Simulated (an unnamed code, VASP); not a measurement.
One calculation of CsLa5, two programs

```
CELL_PARAMETERS angstrom
6.87180 0.00000 0.00000
-3.43590 5.95116 0.00000
0.00000 0.00000 5.44579
ATOMIC_POSITIONS crystal
Cs 0.00000 0.00000 0.00000
La 0.33333 0.66667 0.00000
La 0.66667 0.33333 0.00000
La 0.50000 0.00000 0.50000
La 0.50000 0.50000 0.50000
La 0.00000 0.50000 0.50000
```

Change from the starting cell: species swapped into the SmCo5 type (P6/mmm, No. 191).

Alike in both runs: task relaxation of cell and atoms; functional PBE; k mesh 3 × 3 × 4; occupations gaussian, width 0.1 eV; no spin polarisation.

|  | VASP | unnamed code |
| --- | --- | --- |
| version | VASP 6.6.1 | unnamed code |
| potentials or method | VASP PAW PBE potentials, release 64 (Cs_sv, La), cutoff 600 eV | scalar-relativistic, plane waves, PAW |
| valence electrons in the cell | 64 | 64 |

```csv
,VASP,unnamed code,unnamed code less VASP
"gap on the k mesh at the Fermi level, each at its own relaxed structure (eV)",none,none,-
relaxed volume (Å³/atom),45.84,44.95,-0.888
relaxed cell length with the largest relative difference (Å),7.330,7.262,-0.0678
```

A gap of «none» marks a metal or a gap that the smearing closes.

Spin-orbit coupling is off throughout. Noted on VASP's run: the volume moved by over 15 %.

Time and hardware:

|  | VASP | unnamed code |
| --- | --- | --- |
| wall time | not given | 15 s |
| run on | 1 core | 1 thread |
| processor | AMD EPYC 9R14 (Zen 4) | AMD EPYC 9R45 (Zen 5) |
| launch command | `mpirun -np 1 vasp_std > vasp.out` | `dft run input.yaml --threads 1 --pin off --max-ram 2560MiB --backend cpu --events-out ev --progress --plain --runs-dir out` |

Each run was timed once on a host shared with other jobs, which can slow it. The unnamed code's time covers its whole relaxation, of 4 steps. The unnamed code was a development build. These times show the scale of the cost.
